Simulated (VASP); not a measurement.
# WSe2 in VASP: a series of runs

The runs below take WSe2 through single point, with PBE, RPBE.

Program: VASP 6.6.1. These are calculated values, not measurements. Logs are shortened: lines on timing, memory, paths and dates and some standing lists are left out, and cuts for length are marked.

## 1. The cell of the first run

The cell holds a slab with vacuum, 3 atoms: a = 3.462 Å, b = 3.462 Å, c = 18.000 Å, α = 90.00°, β = 90.00°, γ = 120.00°.

## 2. Single point, PBE

INCAR

```
SYSTEM = WSe2
PREC     = Accurate       ! precision mode
ENCUT    = 400            ! plane-wave cutoff, eV
EDIFF    = 1E-6           ! SCF threshold, eV
ISMEAR   = 0              ! smearing method
SIGMA    = 0.1            ! smearing width, eV
LREAL    = .FALSE.        ! projectors in reciprocal space
LASPH    = .TRUE.         ! aspherical terms in the spheres
NELM     = 120            ! most SCF steps
ALGO     = Normal         ! electronic algorithm
ISIF     = 2              ! what is computed and relaxed
LWAVE    = .FALSE.        ! write WAVECAR
LCHARG   = .FALSE.        ! write CHGCAR
LDIPOL   = .TRUE.       
IDIPOL   = 3            
DIPOL    = 0.5 0.5 0.500
GGA      = PE             ! functional
NBANDS   = 20             ! bands
GGA_COMPAT= .FALSE.      
NELMDL   = -8
```

KPOINTS

```
regular mesh
0
G
  6 6 1
  0 0 0
```

POSCAR

```
WSe2
1.0
    3.4618320000      0.0000000000      0.0000000000
   -1.7309160000      2.9980340000      0.0000000000
    0.0000000000      0.0000000000     18.0000000000
W Se
1 2
Direct
    0.3333333300      0.6666666700      0.5000000000
    0.6666666700      0.3333333300      0.5943344200
    0.6666666700      0.3333333300      0.4056655800
```

Potentials or basis: VASP PAW PBE potentials, release 64 (W_sv, Se).

Run with:

```
$ cat potpaw_PBE.64/W_sv/POTCAR potpaw_PBE.64/Se/POTCAR > POTCAR
$ mpirun -np 1 vasp_std > vasp.out
```

OUTCAR:

```text
SYSTEM = WSe2
   PREC = Accurate
   ENCUT = 400
   EDIFF = 1E-6
   ISMEAR = 0
   LREAL = .FALSE.
   LASPH = .TRUE.
   NELM = 120
   ISIF = 2
   GGA = PE
   NELMDL = -8

 ion  position               nearest neighbor table
   1  0.333  0.667  0.500-   2 2.62   3 2.62   2 2.62   3 2.62   2 2.62   3 2.62
   2  0.667  0.333  0.594-   1 2.62   1 2.62   1 2.62
   3  0.667  0.333  0.406-   1 2.62   1 2.62   1 2.62

  LATTYP: Found a hexagonal cell.
 ALAT       =     3.4618320000
 C/A-ratio  =     5.1995590774

  Lattice vectors:

 A1 = (   3.4618320000,   0.0000000000,   0.0000000000)
 A2 = (  -1.7309160000,   2.9980340000,   0.0000000000)
 A3 = (   0.0000000000,   0.0000000000,  18.0000000000)

Analysis of symmetry for initial positions (statically):
=====================================================================
 Subroutine PRICEL returns:
 Original cell was already a primitive cell.

 Routine SETGRP: Setting up the symmetry group for a
 hexagonal supercell.

 Subroutine GETGRP returns: Found 12 space group operations
 (whereof 12 operations were pure point group operations)
 out of a pool of 24 trial point group operations.

The static configuration has the point symmetry D_3h.

Analysis of symmetry for dynamics (positions and initial velocities):
=====================================================================
 Subroutine PRICEL returns:
 Original cell was already a primitive cell.

 Routine SETGRP: Setting up the symmetry group for a
 hexagonal supercell.

 Subroutine GETGRP returns: Found 12 space group operations
 (whereof 12 operations were pure point group operations)
 out of a pool of 24 trial point group operations.

The dynamic configuration has the point symmetry D_3h.

 Subroutine INISYM returns: Found 12 space group operations
 (whereof 12 operations are pure point group operations),
 and found     1 'primitive' translations

----------------------------------------------------------------------------------------

                                     Primitive cell

  volume of cell :     186.8164

  direct lattice vectors                    reciprocal lattice vectors
     3.461832000  0.000000000  0.000000000     0.288864393  0.166775961  0.000000000
    -1.730916000  2.998034000  0.000000000     0.000000000  0.333551921  0.000000000
     0.000000000  0.000000000 18.000000000     0.000000000  0.000000000  0.055555556

[... 71 lines left out ...]
   IBRION =     -1    ionic relax: 0-MD 1-quasi-New 2-CG
   NFREE  =      0    steps in history (QN), initial steepest desc. (CG)
   ISIF   =      2    stress and relaxation
   ISYM   =      2    0-nonsym 1-usesym 2-fastsym
   POTIM  = 0.5000    time-step for ionic-motion
   TEBEG  =    0.0;   TEEND  =   0.0 temperature during run
   PSTRESS=    0.0 pullay stress
   NELECT =      26.0000    total number of electrons
   NUPDOWN=      -1.0000    fix difference up-down
   EMIN   =  10.00;   EMAX   =-10.00  energy-range for DOS
   EFERMI =   0.00;   METHOD = LEGACY
   ISMEAR =     0;   SIGMA  =   0.10  broadening in eV -4-tet -1-fermi 0-gaus
   EFERMI_NEDOS =   21; number of points for ismear=-14 and -15
   IALGO  =     38    algorithm
   IMIX   =      4    mixing-type and parameters
     AMIX     =   0.40;   BMIX     =  1.00
     AMIX_MAG =   1.60;   BMIX_MAG =  1.00
  volume/ion in A,a.u.               =      62.27       420.23
  Fermi-wavevector in a.u.,A,eV,Ry     =   0.848388  1.603220  9.792948  0.719761
  Thomas-Fermi vector in A             =   1.964043
   LORBIT       =      0    0 simple, 1 ext, 2 COOP (PROOUT), +10 PAW based schemes
   GGA     = PE    functional components
   LHFCALC =     F    Hartree Fock is set to
   AEXX    =    0.0000 exact exchange contribution
   IVDW    =     0    specifies the selected vdW correction
   LEPSILON=     F    determine dielectric tensor
   LRPA    =     F    only Hartree local field effects (RPA)
 non-spin polarized calculation
 Gauss-broadening in eV      SIGMA  =   0.10
  energy-cutoff  :      400.00
  volume of cell :      186.82
 maximum number of plane-waves:      3418
 NGX is ok and might be reduce to    24
   NGX = 11   NGY = 11   NGZ = 59

 dipolmoment           0.000000      0.000000      0.000000 electrons x Angstroem

 number of electron      25.9999990 magnetization

 dipolmoment           0.000000      0.000000     -0.000000 electrons x Angstroem

 Free energy of the ion-electron system (eV)
  ---------------------------------------------------
  ext. energy  EPLUGINS =         0.00000000
  ---------------------------------------------------
  free energy    TOTEN  =       -21.41425221 eV

  energy without entropy =      -21.41425221  energy(sigma->0) =      -21.41425221

 E-fermi :  -1.0340     XC(G=0):  -4.2846

 val. band max:       -1.5396751276   @ k =   0.3333   0.3333   0.0000
 cond. band min:      -0.3277352073   @ k =   0.3333   0.3333   0.0000
 fundamental gap:      1.2119399203
 Fermi energy:        -1.0339550431

 k-point     1 :       0.0000    0.0000    0.0000
  band No.  band energies     occupation
      1     -75.8358      2.00000
      2     -39.9579      2.00000
      3     -39.9395      2.00000
      4     -39.9395      2.00000
      5     -15.6617      2.00000
      6     -14.5963      2.00000
[... 150 lines left out ...]
     19       4.4659      0.00000
     20       6.9287      0.00000

------------------------ aborting loop because EDIFF is reached ----------------------------------------

 vacuum level on the upper side and lower side of the slab       (xc-potential included)        -0.090        -0.090

  FORCE on cell =-STRESS in cart. coord.  units (eV):
  Direction    XX          YY          ZZ          XY          YZ          ZX
  --------------------------------------------------------------------------------------
  -------------------------------------------------------------------------------------
  Total       -4.4082072     -4.4082059     -3.4319230      0.0000000      0.0000000     -0.0000000
  in kB      -37.8057223    -37.8057108    -29.4329014      0.0000000      0.0000000     -0.0000000
  external PRESSURE =     -35.0147781 kB  Pullay stress =       0.0000000 kB

 VOLUME and BASIS-vectors are now :
 -----------------------------------------------------------------------------
  energy-cutoff  :      400.00
  volume of cell :      186.82
      direct lattice vectors                 reciprocal lattice vectors
     3.461832000  0.000000000  0.000000000     0.288864393  0.166775961  0.000000000
    -1.730916000  2.998034000  0.000000000     0.000000000  0.333551921  0.000000000
     0.000000000  0.000000000 18.000000000     0.000000000  0.000000000  0.055555556

 POSITION                                       TOTAL-FORCE (eV/Angst)
 -----------------------------------------------------------------------------------
     -0.00000      1.99869      9.00000         0.000000     -0.000000      0.000000
      1.73092      0.99934     10.69802        -0.000000      0.000000     -1.004060
      1.73092      0.99934      7.30198        -0.000000      0.000000      1.004060
 -----------------------------------------------------------------------------------
    total drift:                                0.000009     -0.000010     -0.000000

  FREE ENERGIE OF THE ION-ELECTRON SYSTEM (eV)
  ---------------------------------------------------
  free  energy   TOTEN  =       -21.4142522145 eV

  energy  without entropy=      -21.4142522145  energy(sigma->0) =      -21.41425221

 vacuum level on the upper side and lower side of the slab         3.567         3.567
```

Run time: 36 s. Hardware: 1 thread of Intel Xeon 8481C, shared host; peak memory 0.24 GiB.

What came out:

```
Free energy            : -21.4143 eV
Largest force          : 1.004 eV/Å
Band gap on the k mesh : 1.21 eV
```

Forces in eV/Å, atoms in the order of the input:
```
W    0.000  0.000  0.000
Se   0.000  0.000 -1.004
Se   0.000  0.000  1.004
```

Caveat: spin-orbit coupling is left out, which moves the levels of the heavy elements.

(Continued in part 2 of 2.)
